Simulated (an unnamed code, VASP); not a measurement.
## One calculation of ReBPt, two programs

File INCAR:

```
PREC = Accurate ; ENCUT = 520
EDIFF = 1E-7 ; ISMEAR = 0
SIGMA = 0.2 ; LREAL = False
LASPH = True ; NELM = 80
ALGO = Normal ; ISIF = 2
LWAVE = False ; LCHARG = True
GGA = PE ; LELF = True
LVHAR = True ; NBANDS = 29
```

Contents of KPOINTS:

```
regular mesh
0
Gamma
  6 6 4
```

The input POSCAR:

```
ReBPt
1.0
    0.0000000000      0.0000000000      3.2350515081
    3.7525521094      0.0000000000      0.0000000000
    0.0000000000      6.4996109116      0.0000000000
Re B Pt
2 2 2
Direct
    0.5000000000      0.5000000000      0.5000000000
    0.5000000000      0.0000000000      0.0000000000
    0.5000000000      1.0000000000      0.3333333333
    0.5000000000      0.5000000000      0.8333333333
    0.0000000000      0.5000000000      0.1666666667
    0.0000000000      1.0000000000      0.6666666667
```

Input for the unnamed code:

```yaml
crystal:
  lattice:
    - [0.0, 0.0, 3.2350515081]
    - [3.7525521094, 0.0, 0.0]
    - [0.0, 6.4996109116, 0.0]
  atoms:
    - { symbol: Re, position: [0.5, 0.5, 0.5] }
    - { symbol: Re, position: [0.5, 0.0, 0.0] }
    - { symbol: B, position: [0.5, 1.0, 0.3333333333] }
    - { symbol: B, position: [0.5, 0.5, 0.8333333333] }
    - { symbol: Pt, position: [0.0, 0.5, 0.1666666667] }
    - { symbol: Pt, position: [0.0, 1.0, 0.6666666667] }
basis:
  ecutwfc: 420
kpoints:
  mp_grid: { grid: [6, 6, 4] }
hamiltonian:
  xc: pbe
scf:
  occupations: { method: gaussian, width: 0.2 }
  lower_state_search: "off"
output:
  forces: true
  stress: true
  eigenvalues: true
```

Alike in both runs: task single point; functional PBE; k mesh 6 × 6 × 4; occupations gaussian, width 0.2 eV; no spin polarisation.

```csv
,VASP,unnamed code
version,VASP 6.6.1,unnamed code
potentials or method,"VASP PAW PBE potentials, release 64 (Re, B, Pt), cutoff 520 eV","scalar-relativistic, plane waves, PAW"
valence electrons in the cell,40,72
```

The unnamed code gave:

```
gap on the k mesh at the Fermi level (eV)                     : none
pressure (GPa)                                                : 0.4
traceless stress, the component that is largest in VASP (GPa) : -0.04
rms of the force components (eV/Å)                            : 0.014
```

Which values does VASP return?

gap on the k mesh at the Fermi level (eV): none; pressure (GPa): 0.6; traceless stress, the component that is largest in VASP (GPa): -0.40; rms of the force components (eV/Å): 0.014.

Atom by atom the forces differ by 0.000 eV/Å (rms over components). A gap of «none» marks a metal or a gap that the smearing closes. With one functional, cell and mesh, what is left measures potentials, basis and numerics. VASP's potentials hold 40 valence electrons a cell and the unnamed code's 72, so a difference there can come from the potentials and not from the codes.

Spin-orbit coupling is off throughout.

Time and hardware:

|  | unnamed code | VASP |
| --- | --- | --- |
| wall time | 12 s | not given |
| run on | 1 thread | 1 core |
| processor | Arm Neoverse V1 | Intel Xeon 6975P-C (Granite Rapids) |
| launch command | `dft run input.yaml --threads 1 --pin off --max-ram 2560MiB --backend cpu --events-out ev --progress --plain --runs-dir out` | `mpirun -np 1 vasp_std > vasp.out` |

Each time is that of a single run on a host shared with other jobs, which can slow it. A time includes anything else that the run computed. The unnamed code was a development build.
